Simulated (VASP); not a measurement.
C, 4 atoms in the cell. The cell holds a slab with vacuum, 4 atoms: a = 2.466 Å, b = 2.466 Å, c = 17.500 Å, α = 90.00°, β = 90.00°, γ = 120.00°.  This cell differs from its parent crystal: layers slid over each other.

| Quantity | Value |
| --- | --- |
| Program | VASP 6.6.1 |
| Task | single point |
| Functional | PBE |
| Dispersion | D3(BJ) |
| Potentials or basis | VASP PAW PBE potentials, release 64 (C) |
| Cutoff | 520 eV |
| k mesh | 15 × 15 × 1 |
| Occupations | gaussian, width 0.1 eV |
| Spin | no spin polarisation |
| Dipole correction | yes |
| Further INCAR settings | ALGO = Normal; EDIFF = 1e-06; NBANDS = 16; NELMDL = -8 |

Potentials or basis: VASP PAW PBE potentials, release 64 (C).

Command:

```console
$ cat potpaw_PBE.64/C/POTCAR > POTCAR
$ mpirun -np 1 vasp_std > vasp.out
```

Hardware: 1 thread of Intel(R) Xeon(R) Processor (Emerald Rapids), on a shared host.

Estimate the wall time of this run.

It took 100 s on 1 thread of Intel(R) Xeon(R) Processor (Emerald Rapids), with other jobs on the host, peak memory 0.21 GiB. Counts: scf iterations 22, k points 27.
